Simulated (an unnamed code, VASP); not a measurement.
Two plane-wave programs on Pt

```xyz
1
Lattice="0.0000 1.9468 1.9468 1.9468 0.0000 1.9468 1.9468 1.9468 0.0000" Properties=species:S:1:pos:R:3 pbc="T T T"
Pt    0.0000    0.0000    0.0000
```

Alike in both runs: functional LDA; k mesh 18 × 18 × 18; occupations gaussian, width 0.1 eV; no spin polarisation.

The unnamed code relaxed the structure, and its values are those at the end. VASP's run is a single point on that final structure, the one shown.

|  | VASP | unnamed code |
| --- | --- | --- |
| version | VASP 6.6.1 | unnamed code |
| potentials or method | VASP PAW LDA potentials, release 64 (Pt), cutoff 520 eV | scalar-relativistic, plane waves, PAW |
| valence electrons in the cell | 10 | 18 |

```tsv
	VASP	unnamed code	unnamed code less VASP
gap on the k mesh at the Fermi level (eV)	none	none	-
pressure (GPa)	0.8	0.0	-0.79
```

LDA's correlation is that of Perdew and Zunger in VASP and of Perdew and Wang (1992) in the unnamed code. A gap of «none» marks a metal or a gap that the smearing closes. VASP's potentials hold 10 valence electrons a cell and the unnamed code's 18, so a difference there can come from the potentials and not from the codes.

Neither program's run includes spin-orbit coupling.

Run times:

- unnamed code: 8.8 s of wall time on 1 thread of an Intel Xeon Platinum 8488C (Sapphire Rapids), started by `dft run input.yaml --threads 1 --pin off --max-ram 3072MiB --backend cpu --events-out ev --progress --plain --runs-dir out`.

Each time is that of a single run on a host shared with other jobs, which can slow it. The unnamed code's time covers its whole relaxation, of 5 steps. The unnamed code was a development build.
